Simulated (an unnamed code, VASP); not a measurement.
# Sr2TeSe: VASP beside the unnamed code

File POSCAR:

```
Sr2TeSe
1.0
    2.2915400621      1.3230212717      7.5121134930
   -2.2915400621      1.3230212717      7.5121134930
    0.0000000000     -2.6460425434      7.5121134930
Se Te Sr
1 1 2
Direct
    1.0000000000      0.0000000000      0.0000000000
    0.5000000000      0.5000000000      0.5000000000
    0.2550423457      0.2550423457      0.2550423457
    0.7449576543      0.7449576543      0.7449576543
```

The input INCAR.step1:

```
SYSTEM = Sr2TeSe
PREC = Accurate
ENCUT = 520
ISMEAR = 0
SIGMA = 0.01
LREAL = .FALSE.
LASPH = .TRUE.
NELM = 100
NBANDS = 24
GGA = PE
ALGO = Normal
EDIFF = 1E-4
LWAVE = .TRUE.
LCHARG = .FALSE.
```

File INCAR.step2:

```
SYSTEM = Sr2TeSe
PREC = Accurate
ENCUT = 520
EDIFF = 1E-6
ISMEAR = 0
SIGMA = 0.01
LREAL = .FALSE.
LASPH = .TRUE.
NELM = 100
ALGO = Normal
ISIF = 2
LWAVE = .FALSE.
LCHARG = .FALSE.
METAGGA = R2SCAN
LMIXTAU = .TRUE.
NBANDS = 24
ISTART = 1
```

File KPOINTS:

```
Automatic mesh
0
G
  6 6 6
  0 0 0
```

Input for the unnamed code:

```yaml
crystal:
  lattice:
    - [2.2915400621, 1.3230212717, 7.512113493]
    - [-2.2915400621, 1.3230212717, 7.512113493]
    - [0.0, -2.6460425434, 7.512113493]
  atoms:
    - { symbol: Se, position: [1.0, 0.0, 0.0] }
    - { symbol: Te, position: [0.5, 0.5, 0.5] }
    - { symbol: Sr, position: [0.2550423457, 0.2550423457, 0.2550423457] }
    - { symbol: Sr, position: [0.7449576543, 0.7449576543, 0.7449576543] }
kpoints:
  mp_grid: { grid: [6, 6, 6] }
  band_path:
    path:
      - [0.0, 0.0, 0.0]
      - [0.5, 0.5, 0.5]
      - [0.8126548771, 0.1873451229, 0.5]
      - [0.5, -0.1873451229, 0.1873451229]
      - [0.5, 0.0, 0.0]
      - [0.3436725615, -0.3436725615, 0.0]
      - [0.6563274385, 0.0, 0.3436725615]
      - [0.5, 0.0, 0.5]
    npoints: 1
hamiltonian:
  xc: r2scan
scf:
  occupations: { method: fixed }
  n_extra_bands: 5
output:
  forces: true
  stress: true
  eigenvalues: true
```

Alike in both runs: task single point; functional r2SCAN; k mesh 6 × 6 × 6; no spin polarisation.

|  | VASP | unnamed code |
| --- | --- | --- |
| version | VASP 6.6.1 | unnamed code |
| potentials or method | VASP PAW PBE potentials, release 64 (Se, Te, Sr_sv) | plane waves, PAW |
| plane-wave cutoff (eV) | 520 | 500 |
| occupations | gaussian, width 0.01 eV | fixed |
| valence electrons in the cell | 32 | 52 |

```tsv
	VASP	unnamed code	unnamed code less VASP
gap on the k mesh at the Fermi level (eV)	2.18	2.21	+0.024
pressure (GPa)	0.1	0.0	-0.12
```

VASP's potentials were made for PBE, not for r2SCAN. VASP's potentials hold 32 valence electrons a cell and the unnamed code's 52, so a difference there can come from the potentials and not from the codes.

Spin-orbit coupling is off throughout.
